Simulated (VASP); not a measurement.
# TaS2 in VASP: single point with PBE+D3(BJ)

Aim: the single point of TaS2 with PBE+D3(BJ).

All numbers are computed with VASP 6.6.1; they aren't measurements. Logs are shortened: lines on timing, memory, paths and dates and some standing lists are left out, and cuts for length are marked.

## (1) The cell of the first run

The cell holds a slab with vacuum, 3 atoms: a = 3.259 Å, b = 3.259 Å, c = 21.320 Å, α = 90.00°, β = 90.00°, γ = 120.00°.

## (2) Single point, PBE+D3(BJ)

Contents of INCAR:

```
ALGO = Normal ; DIPOL = 0.5 0.5 0.419
EDIFF = 1E-6 ; ENCUT = 400
GGA = PE ; GGA_COMPAT = False
IDIPOL = 3 ; ISIF = 2
ISMEAR = 0 ; IVDW = 12
LASPH = True ; LCHARG = True
LDIPOL = True ; LELF = True
LREAL = False ; LVACPOTAV = True
LVHAR = True ; LWAVE = False
NBANDS = 18 ; NELM = 120
NELMDL = -8 ; PREC = Accurate
SIGMA = 0.04
```

Contents of KPOINTS:

```
k-points
0
Gamma
  12 12 1
```

Contents of POSCAR:

```
TaS2
1.0
    3.2586927258      0.0000000000      0.0000000000
   -1.6293463629      2.8221106837      0.0000000000
    0.0000000000      0.0000000000     21.3200000000
S Ta
2 1
Direct
    0.6666666667      0.3333333333      0.3450727997
    0.6666666667      0.3333333333      0.4935870853
    0.3333333333      0.6666666667      0.4193801978
```

Potentials or basis: VASP PAW PBE potentials, release 64 (S, Ta_pv).

The run is started by

```sh
cat potpaw_PBE.64/S/POTCAR potpaw_PBE.64/Ta_pv/POTCAR > POTCAR
mpirun -np 1 vasp_std > vasp.out
```

OUTCAR:

```text
EDIFF = 1E-6
   ENCUT = 400
   GGA = PE
   ISIF = 2
   ISMEAR = 0
   IVDW = 12
   LASPH = True
   LREAL = False
   NELM = 120
   NELMDL = -8
   PREC = Accurate
 IVDW          = 12

 ion  position               nearest neighbor table
   1  0.667  0.333  0.345-   3 2.46   3 2.46   3 2.46
   2  0.667  0.333  0.494-   3 2.46   3 2.46   3 2.46
   3  0.333  0.667  0.419-   2 2.46   2 2.46   2 2.46   1 2.46   1 2.46   1 2.46

  LATTYP: Found a hexagonal cell.
 ALAT       =     3.2586927258
 C/A-ratio  =     6.5425008720

  Lattice vectors:

 A1 = (   3.2586927258,   0.0000000000,   0.0000000000)
 A2 = (  -1.6293463629,   2.8221106837,   0.0000000000)
 A3 = (   0.0000000000,   0.0000000000,  21.3200000000)

Analysis of symmetry for initial positions (statically):
=====================================================================
 Subroutine PRICEL returns:
 Original cell was already a primitive cell.

 Routine SETGRP: Setting up the symmetry group for a
 hexagonal supercell.

 Subroutine GETGRP returns: Found  6 space group operations
 (whereof  6 operations were pure point group operations)
 out of a pool of 24 trial point group operations.

The static configuration has the point symmetry C_3v.

Analysis of symmetry for dynamics (positions and initial velocities):
=====================================================================
 Subroutine PRICEL returns:
 Original cell was already a primitive cell.

 Routine SETGRP: Setting up the symmetry group for a
 hexagonal supercell.

 Subroutine GETGRP returns: Found  6 space group operations
 (whereof  6 operations were pure point group operations)
 out of a pool of 24 trial point group operations.

The dynamic configuration has the point symmetry C_3v.

 Subroutine INISYM returns: Found  6 space group operations
 (whereof  6 operations are pure point group operations),
 and found     1 'primitive' translations

----------------------------------------------------------------------------------------

                                     Primitive cell

  volume of cell :     196.0671

  direct lattice vectors                    reciprocal lattice vectors
     3.258692726  0.000000000  0.000000000     0.306871523  0.177172356  0.000000000
    -1.629346363  2.822110684  0.000000000     0.000000000  0.354344713  0.000000000
     0.000000000  0.000000000 21.320000000     0.000000000  0.000000000  0.046904315

  length of vectors
     3.258692726  3.258692726 21.320000000     0.354344713  0.354344713  0.046904315

  position of ions in fractional coordinates (direct lattice)
     0.666666667  0.333333333  0.345072800
[... 81 lines left out ...]
   ISYM   =      2    0-nonsym 1-usesym 2-fastsym
   POTIM  = 0.5000    time-step for ionic-motion
   TEBEG  =    0.0;   TEEND  =   0.0 temperature during run
   PSTRESS=    0.0 pullay stress
   NELECT =      23.0000    total number of electrons
   NUPDOWN=      -1.0000    fix difference up-down
   EMIN   =  10.00;   EMAX   =-10.00  energy-range for DOS
   EFERMI =   0.00;   METHOD = LEGACY
   ISMEAR =     0;   SIGMA  =   0.04  broadening in eV -4-tet -1-fermi 0-gaus
   EFERMI_NEDOS =   21; number of points for ismear=-14 and -15
   IALGO  =     38    algorithm
   IMIX   =      4    mixing-type and parameters
     AMIX     =   0.40;   BMIX     =  1.00
     AMIX_MAG =   1.60;   BMIX_MAG =  1.00
  volume/ion in A,a.u.               =      65.36       441.04
  Fermi-wavevector in a.u.,A,eV,Ry     =   0.801400  1.514426  8.738228  0.642242
  Thomas-Fermi vector in A             =   1.908879
   LORBIT       =      0    0 simple, 1 ext, 2 COOP (PROOUT), +10 PAW based schemes
   GGA     = PE    functional components
   LHFCALC =     F    Hartree Fock is set to
   AEXX    =    0.0000 exact exchange contribution
   IVDW    =    12    specifies the selected vdW correction
   LEPSILON=     F    determine dielectric tensor
   LRPA    =     F    only Hartree local field effects (RPA)
 non-spin polarized calculation
 Gauss-broadening in eV      SIGMA  =   0.04
  energy-cutoff  :      400.00
  volume of cell :      196.07
 maximum number of plane-waves:      3597
 NGX is ok and might be reduce to    24
   NGX = 11   NGY = 11   NGZ = 69

 dipolmoment           0.000000      0.000000      0.000027 electrons x Angstroem

 number of electron      22.9999997 magnetization

 dipolmoment           0.000000      0.000000     -0.000263 electrons x Angstroem

 Free energy of the ion-electron system (eV)
  ---------------------------------------------------
  ext. energy  EPLUGINS =         0.00000000
  ---------------------------------------------------
  free energy    TOTEN  =       -23.15693525 eV

  energy without entropy =      -23.15528361  energy(sigma->0) =      -23.15610943

 E-fermi :  -2.7826     XC(G=0):  -3.5310

 val. band max:       -2.7964264026   @ k =   0.2500   0.0000   0.0000
 cond. band min:      -2.6626623251   @ k =   0.3333   0.1667   0.0000
 fundamental gap:      0.1337640775
 Fermi energy:        -2.7825541081

 k-point     1 :       0.0000    0.0000    0.0000
  band No.  band energies     occupation
      1     -37.1540      2.00000
      2     -36.9933      2.00000
      3     -36.9933      2.00000
      4     -16.9084      2.00000
      5     -15.3510      2.00000
      6      -8.5140      2.00000
[... 376 lines left out ...]
      5     -14.6195      2.00000
      6      -7.8408      2.00000
[... 10 lines left out ...]
     17       4.3325      0.00000
     18       4.7528      0.00000

------------------------ aborting loop because EDIFF is reached ----------------------------------------

 Edisp (eV)   -0.89361

 E8    (eV) :    -0.4074

  FORCE on cell =-STRESS in cart. coord.  units (eV):
  Direction    XX          YY          ZZ          XY          YZ          ZX
  --------------------------------------------------------------------------------------
  -------------------------------------------------------------------------------------
  Total       1.60221     1.60221     0.04691     0.00000    -0.00000     0.00000
  in kB      13.09256    13.09256     0.38332     0.00000    -0.00000     0.00000
  external pressure =        8.86 kB  Pullay stress =        0.00 kB

 VOLUME and BASIS-vectors are now :
 -----------------------------------------------------------------------------
  energy-cutoff  :      400.00
  volume of cell :      196.07
      direct lattice vectors                 reciprocal lattice vectors
     3.258692726  0.000000000  0.000000000     0.306871523  0.177172356  0.000000000
    -1.629346363  2.822110684  0.000000000     0.000000000  0.354344713  0.000000000
     0.000000000  0.000000000 21.320000000     0.000000000  0.000000000  0.046904315

 POSITION                                       TOTAL-FORCE (eV/Angst)
 -----------------------------------------------------------------------------------
      1.62935      0.94070      7.35695        -0.000000      0.000000     -0.010571
      1.62935      0.94070     10.52328         0.000000     -0.000000      0.037643
     -0.00000      1.88141      8.94119        -0.000000      0.000000     -0.027072
 -----------------------------------------------------------------------------------
    total drift:                               -0.000000      0.000000     -0.000302

  FREE ENERGIE OF THE ION-ELECTRON SYSTEM (eV)
  ---------------------------------------------------
  free  energy   TOTEN  =       -24.0505424202 eV

  energy  without entropy=      -24.0488907770  energy(sigma->0) =      -24.04971660

 vacuum level on the upper side and lower side of the slab         3.097         3.102
```

stdout:

```text
POSCAR found type information on POSCAR S Ta
 POSCAR found :  2 types and       3 ions
 scaLAPACK will be used
 LDA part: xc-table for (Slater+PW92), standard interpolation
 POSCAR, INCAR and KPOINTS ok, starting setup
 FFT: planning ... GRIDC
 FFT: planning ... GRID_SOFT
 FFT: planning ... GRID
 WAVECAR not read
 entering main loop
 -----------------------------------------------------------------------------
|                                                                             |
|           W    W    AA    RRRRR   N    N  II  N    N   GGGG   !!!           |
|           W    W   A  A   R    R  NN   N  II  NN   N  G    G  !!!           |
|           W    W  A    A  R    R  N N  N  II  N N  N  G       !!!           |
|           W WW W  AAAAAA  RRRRR   N  N N  II  N  N N  G  GGG   !            |
|           WW  WW  A    A  R   R   N   NN  II  N   NN  G    G                |
|           W    W  A    A  R    R  N    N  II  N    N   GGGG   !!!           |
|                                                                             |
|     Did not find any points to average over, which means that no vacuum     |
|     field-free region was found. Please increase the size of  your cell     |
|     in the dimension of the dipole correction to obtain accurate            |
|     workfunction values.                                                    |
|                                                                             |
 -----------------------------------------------------------------------------
```

Wall time 81 s (1 thread of Intel Xeon (Emerald Rapids), shared host); peak memory 0.27 GiB.

What came out:

| Item | Value |
| --- | --- |
| Free energy | -24.0505 eV |
| Largest force | 0.038 eV/Å |
| Band gap on the k mesh | zero (an odd number of electrons rules out a gap without spin polarisation) |
| Dispersion energy per atom | -0.298 eV |

Forces in eV/Å, atoms in the order of the input:
```
S    0.000  0.000 -0.011
S    0.000  0.000  0.038
Ta   0.000  0.000 -0.027
```

Levels at points of the mesh, in eV from the Fermi level:
```
           k point  band 7  band 8  band 9  band 10  band 11  band 12  band 13  band 14  band 15  band 16
(0.00, 0.00, 0.00)   -2.21   -2.21   -1.70    -1.06    -1.06     0.88     3.51     3.51     3.51     3.51
(0.50, 0.00, 0.00)   -4.52   -3.83   -2.79    -1.67    -1.01    -0.27     4.03     4.35     4.60     5.47
```

Caveat: spin-orbit coupling is left out, which moves the levels of the heavy elements; an odd number of electrons without spin polarisation forces a metal; a magnetic or distorted state may lie lower.

The gap in the log of VASP goes by the Fermi energy; the results here count the filled bands.